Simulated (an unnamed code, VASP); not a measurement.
Hg: VASP beside the unnamed code

The input INCAR:

```
PREC     = Accurate       # precision mode
ENCUT    = 550            # plane-wave cutoff, eV
EDIFF    = 1E-7           # SCF threshold, eV
ISMEAR   = 0              # smearing method
SIGMA    = 0.1            # smearing width, eV
LREAL    = False          # projectors in reciprocal space
LASPH    = True           # aspherical terms in the spheres
NELM     = 120            # most SCF steps
ALGO     = Normal         # electronic algorithm
ISIF     = 3              # what is computed and relaxed
LWAVE    = False          # write WAVECAR
LCHARG   = False          # write CHGCAR
GGA      = PS             # functional
IBRION   = 2              # ionic algorithm
NSW      = 70             # ionic steps
EDIFFG   = -0.005         # ionic threshold
GGA_COMPAT= False        
NELMIN   = 4
```

File KPOINTS:

```
Automatic mesh
0
Gamma
  12 12 12
```

POSCAR

```
Hg
1.0
    2.1071215123      1.2165471723      1.9192242354
   -2.1071215123      1.2165471723      1.9192242354
    0.0000000000     -2.4330943447      1.9192242354
Hg
1
Direct
    0.0000000000      0.0000000000      0.0000000000
```

Input for the unnamed code:

```yaml
crystal:
  lattice:
    - [2.1071215123, 1.2165471723, 1.9192242354]
    - [-2.1071215123, 1.2165471723, 1.9192242354]
    - [0.0, -2.4330943447, 1.9192242354]
  atoms:
    - { symbol: Hg, position: [0.0, 0.0, 0.0] }
basis:
  ecutwfc: 420
kpoints:
  mp_grid: { grid: [12, 12, 12] }
hamiltonian:
  xc: pbesol
scf:
  occupations: { method: gaussian, width: 0.1 }
output:
  forces: true
  stress: true
  eigenvalues: true
relax:
  adjacent_minimum: "off"
  f_tol: 0.005
  max_steps: 50
  cell: { stress_tol: 0.05 }
```

Alike in both runs: task relaxation of cell and atoms; functional PBEsol; k mesh 12 × 12 × 12; occupations gaussian, width 0.1 eV; no spin polarisation.

|  | VASP | unnamed code |
| --- | --- | --- |
| version | VASP 6.6.1 | unnamed code |
| potentials or method | VASP PAW PBE potentials, release 64 (Hg_sv_GW) | scalar-relativistic, plane waves, PAW |
| plane-wave cutoff (eV) | 550 | 420 |
| valence electrons in the cell | 20 | 20 |

The unnamed code gave:

| Quantity | Value |
| --- | --- |
| gap on the k mesh at the Fermi level, each at its own relaxed structure (eV) | none |
| relaxed volume (Å³/atom) | 25.24 |
| relaxed length of the cell vector where the two differ most in proportion (Å) | 2.957 |

**Question.** Which values does VASP return?

**Answer.** gap on the k mesh at the Fermi level, each at its own relaxed structure (eV): none; relaxed volume (Å³/atom): 25.53; relaxed length of the cell vector where the two differ most in proportion (Å): 2.952.

VASP's potentials were made for PBE, not for PBEsol. A gap of «none» marks a metal or a gap that the smearing closes.

Neither program's run includes spin-orbit coupling.

How long it took:

|  | VASP | unnamed code |
| --- | --- | --- |
| wall time | not given | 37 s |
| run on | 1 core | 1 thread |
| processor | Intel Xeon Platinum 8488C (Sapphire Rapids) | Arm Neoverse V1 |
| launch command | `mpirun -np 1 vasp_std > vasp.out` | `dft run input.yaml --threads 1 --pin off --max-ram 2560MiB --backend cpu --events-out ev --progress --plain --runs-dir out` |

Each time is that of a single run on a shared host, so it is rough. The unnamed code's time covers its whole relaxation, of 9 steps. The unnamed code was a development build. These times show the scale of the cost.
